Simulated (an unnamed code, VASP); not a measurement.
Two plane-wave programs on TePtSe3

File INCAR:

```
ALGO = Normal ; EDIFF = 1E-7
EDIFFG = -0.04 ; ENCUT = 600
GGA = PE ; IBRION = 2
ISIF = 3 ; ISMEAR = 0
LASPH = T ; LCHARG = F
LREAL = F ; LWAVE = F
NELM = 80 ; NSW = 90
PREC = Accurate ; SIGMA = 0.1
```

KPOINTS

```
k-points
0
Gamma
  4 4 4
```

POSCAR

```
TePtSe3
1.0
    5.5166350900      0.0000000000      0.0000000000
    0.0000000000      5.5166350900      0.0000000000
    0.0000000000      0.0000000000      4.4887457500
Te Pt Se
1 1 3
Direct
    0.0000000000      0.0000000000      0.8620782500
    0.5000000000      0.5000000000      0.2429787100
    0.0000000000      0.0000000000      0.4437938400
    0.0000000000      0.5000000000      0.1044977700
    0.5000000000      0.0000000000      0.1044977700
```

Input for the unnamed code:

```yaml
crystal:
  lattice:
    - [5.51663509, 0.0, 0.0]
    - [0.0, 5.51663509, 0.0]
    - [0.0, 0.0, 4.48874575]
  atoms:
    - { symbol: Te, position: [0.0, 0.0, 0.86207825] }
    - { symbol: Pt, position: [0.5, 0.5, 0.24297871] }
    - { symbol: Se, position: [0.0, 0.0, 0.44379384] }
    - { symbol: Se, position: [0.0, 0.5, 0.10449777] }
    - { symbol: Se, position: [0.5, 0.0, 0.10449777] }
basis:
  ecutwfc: 420
kpoints:
  mp_grid: { grid: [4, 4, 4] }
hamiltonian:
  xc: pbe
scf:
  occupations: { method: gaussian, width: 0.1 }
  lower_state_search: "off"
output:
  forces: true
  stress: true
  eigenvalues: true
relax:
  adjacent_minimum: "off"
  f_tol: 0.04
  max_steps: 70
  cell: { stress_tol: 0.4 }
```

Alike in both runs: task relaxation of cell and atoms; functional PBE; k mesh 4 × 4 × 4; occupations gaussian, width 0.1 eV; no spin polarisation.

```csv
,VASP,unnamed code
version,VASP 6.6.1,unnamed code
potentials or method,"VASP PAW PBE potentials, release 64 (Te, Pt, Se), cutoff 600 eV","scalar-relativistic, plane waves, PAW"
valence electrons in the cell,34,82
```

|  | VASP | unnamed code | unnamed code less VASP |
| --- | --- | --- | --- |
| gap on the k mesh at the Fermi level, each at its own relaxed structure (eV) | none | none | - |
| relaxed volume (Å³/atom) | 31.95 | 32.08 | +0.133 |
| relaxed length of the cell vector where the two differ most in proportion (Å) | 6.341 | 6.358 | +0.0174 |

A gap of «none» marks a metal or a gap that the smearing closes. VASP's potentials hold 34 valence electrons a cell and the unnamed code's 82, so a difference there can come from the potentials and not from the codes.

Spin-orbit coupling is off throughout. Noted on VASP's run: the volume moved by over 15 %.

Cost of the runs:

- unnamed code: 120 s of wall time on 1 thread of an Intel Xeon 6975P-C (Granite Rapids), started by `dft run input.yaml --threads 1 --pin off --max-ram 2560MiB --backend cpu --events-out ev --progress --plain --runs-dir out`.

Each time is that of a single run on a shared host, so it is rough. The unnamed code's time covers its whole relaxation, of 20 steps. The unnamed code was a development build.
